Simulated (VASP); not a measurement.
Tl, 2 atoms in the cell. It takes space group P6_3/mmc (No. 194, hexagonal). The conventional cell has a = 3.460 Å, b = 3.460 Å, c = 5.533 Å, α = 90.00°, β = 90.00°, γ = 120.00°. Tl (site symmetry -6m2) has 12 Tl at 3.41 to 3.46 Å within 4.5 Å. 

* Program: VASP 6.6.1
* Task: single point
* Functional: PBE
* Potentials or basis: VASP PAW PBE potentials, release 64 (Tl_d)
* Cutoff: 500 eV
* k mesh: 8 × 8 × 6
* Occupations: gaussian, width 0.05 eV
* Spin: non-collinear spin, zero start, spin-orbit coupling
* Starting moments: [[0.0, 0.0, 0.0], [0.0, 0.0, 0.0]] μB
* Dipole correction: no
* Further INCAR settings: ALGO = Normal; EDIFF = 1e-06; NBANDS = 38

Potentials or basis: VASP PAW PBE potentials, release 64 (Tl_d).

Run with:

```sh
$ cat potpaw_PBE.64/Tl_d/POTCAR > POTCAR
$ mpirun -np 1 vasp_ncl > vasp.out
```

Hardware: 1 thread of Intel(R) Xeon(R) Platinum 8259CL CPU @ 2.50GHz (Skylake/Cascade Lake) (shared host).

How long does it take, and how much memory?

Wall time 120 s on 1 thread of Intel(R) Xeon(R) Platinum 8259CL CPU @ 2.50GHz (Skylake/Cascade Lake), on a shared host, peak memory 0.35 GiB. Counts: scf iterations 12, k points 40.
